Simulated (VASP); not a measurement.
Runs of VASP 6.6.1 on Pt. The structure is that of space group Fd-3m (No. 227), or close to it. The cells are those of the table. This isn't the form of Pt at room conditions, which is fcc.

```csv
spin,cell,k mesh,smearing,gap on the mesh (eV),pressure (GPa),moment (μB)
"non-collinear, zero start, SOC","a = 4.087 Å, angles 60.0°, 2 atoms",9 × 9 × 9,fermi-dirac 0.1 eV,-,-0.4,0.00
collinear,"a = 4.028 Å, angles 60.0°, 2 atoms",15 × 15 × 15,fermi-dirac 0.05 eV,none,(a),0.00
collinear,"a = 4.190 Å, angles 60.0°, 2 atoms",15 × 15 × 15,fermi-dirac 0.05 eV,none,-7.4,0.00
collinear,"a = 3.913 Å, angles 60.0°, 2 atoms",15 × 15 × 15,fermi-dirac 0.05 eV,none,19.9,0.00
```

Alike in all rows: task single point; level PBE; potentials or basis VASP PAW PBE potentials, release 64 (Pt); cutoff (eV) 500.

Estimate the missing entries.

(a) 4.8.

Caveats: spin-orbit coupling is left out, which moves the levels of the heavy elements (at least some runs); the cell stands under pressure (at least some runs); the cell stands under tension (at least some runs).

A k mesh can miss the band edges, and rows without SOC leave out spin-orbit coupling on Pt.

A gap of «none» marks levels without a gap at the run's occupations.

Wall times with 2 atoms in the input: PBE single point with spin-orbit coupling, 2.3 min on one MPI rank of Intel Xeon 8481C; PBE single point (3 runs), 3.9 to 6.3 min each on one MPI rank of virtual AMD Turin. Launch command of the longest: `mpirun -np 1 vasp_std > vasp.out`. Each time covers all that its run computed. The hosts were shared, so the times are rough.
